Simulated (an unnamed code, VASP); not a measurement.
One calculation of BaTiO3, two programs

```
CELL_PARAMETERS angstrom
3.97387 0.04914 -0.03764
0.04914 4.20952 -0.00946
-0.03781 -0.00951 3.99342
ATOMIC_POSITIONS crystal
Ba 0.00347 0.99712 0.02811
Ti 0.52621 0.50322 0.46689
O 0.46483 0.53152 0.01425
O 0.45596 0.98389 0.49346
O 0.00508 0.48115 0.52750
```

Alike in both runs: task single point; functional PBE; k mesh 4 × 4 × 4; no spin polarisation.

```csv
,VASP,unnamed code
version,VASP 6.6.1,unnamed code
potentials or method,"VASP PAW PBE potentials, release 64 (Ba_sv, Ti_sv, O_h), cutoff 1340 eV","plane waves, PAW"
occupations,"gaussian, width 0.01 eV",fixed
valence electrons in the cell,40,40
```

```csv
,VASP,unnamed code,unnamed code less VASP
pressure (GPa),1.2,-0.4,-1.54
"traceless stress, the component that is largest in VASP (GPa)",-5.66,-5.34,+0.312
rms of the force components (eV/Å),0.788,0.761,-0.0276
```

Atom by atom the forces differ by 0.058 eV/Å (rms over components). The unnamed code's warnings: stress scf threshold loose.

Neither program's run includes spin-orbit coupling.
